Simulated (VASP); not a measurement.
Wanted: the native input for a VASP 6.6.1 run.

```yaml
Task: single point
Functional: LDA
Potentials_or_basis: VASP PAW LDA potentials, release 64 (N)
Cutoff: 520 eV
k_mesh: 12 × 12 × 6
Occupations: gaussian, width 0.05 eV
Spin: collinear spin, ferromagnetic start
Starting_moments: "[3.18, 3.18] μB"
Dipole_correction: no
Further_INCAR_settings: ALGO = Normal; EDIFF = 1e-06; NBANDS = 16
```

The structure of N lies in POSCAR:

```
N
1.0
    3.6834366744      0.0000000000      0.0000000000
   -1.8417183372      3.1899497332      0.0000000000
    0.0000000000      0.0000000000      5.8016500000
N
2
Direct
    0.3333333333      0.6666666667      0.2500000000
    0.6666666667      0.3333333333      0.7500000000
```

This cell differs from its parent crystal: strain +0.015 along x and y, -0.015 along z.

The input as run:

INCAR

```
  PREC = Accurate
  ENCUT = 520
  EDIFF = 1E-6
  ISMEAR = 0
  SIGMA = 0.05
  LREAL = False
  LASPH = True
  NELM = 150
  ALGO = Normal
  ISIF = 2
  LWAVE = False
  LCHARG = False
  ISPIN = 2
  MAGMOM = 3.18 3.18
  LORBIT = 11
  NBANDS = 16
```

KPOINTS

```
Automatic mesh
0
Gamma
  12 12 6
```

Potentials or basis: VASP PAW LDA potentials, release 64 (N).

Command:

```bash
$ cat potpaw_LDA.64/N/POTCAR > POTCAR
$ mpirun -np 1 vasp_std > vasp.out
```

It gave:

The pressure is -0.4 GPa. The band gap on the k mesh is 2.13 eV, the net moment is 6.00 μB per cell and the site moments are N +1.93 μB. The valence electrons inside the program's atomic spheres are N 3.24.

Caveat: the cell differs from its parent crystal (strain +0.015 along x and y, -0.015 along z); the nearest neighbours stand farther apart than a usual bond.

Run time: 2.3 min on 1 thread of AMD EPYC 7R43 64-Core Processor (Zen 3) (shared host), peak memory 0.19 GiB.
